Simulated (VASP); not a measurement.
HfC:

```
Hf C
1.0
     2.43943    0.00000    0.00000
     0.00000    4.69500    0.00000
     0.00000    0.00000    2.56227
Hf C
1 1
Direct
  0.00000 0.00000 0.00000
  0.00000 0.50000 0.75000
```

Base run:

```yaml
Program: VASP 6.6.1
Functional: PBE
Potentials_or_basis: VASP PAW PBE potentials, release 64 (Hf_pv, C)
Cutoff: 600 eV
k_mesh: 11 × 6 × 10
Occupations: gaussian, width 0.018 eV
Spin: no spin polarisation
```

Its results: band gap on the k mesh zero (bands 7 and 8 overlap by 1.67 eV); pressure 10.6 GPa; largest force 0.126 eV/Å.

**Question.** The run is repeated on the same cell with these changes: k mesh from 11 × 6 × 10 to 7 × 4 × 6; occupations from gaussian, width 0.018 eV to fermi-dirac, width 0.03 eV. What comes out?

**Answer.** Band gap on the k mesh zero (bands 7 and 8 overlap by 1.41 eV); pressure 11.8 GPa; largest force 0.135 eV/Å.

Caveats: some runs use coarse meshes; spin-orbit coupling is left out, which moves the levels of the heavy elements; the stress differs along the axes, from -50 to 55 GPa (at least some runs).

Timing: of two timed runs behind this (PBE single point; inputs of 2 atoms), the shorter took 32 s of wall time and the longer 2.2 min, on one MPI rank of Intel Xeon (Emerald Rapids) or Intel Xeon 8259CL. Launch command: `mpirun -np 1 vasp_std > vasp.out`. The hosts were shared with other jobs, which can slow a run.
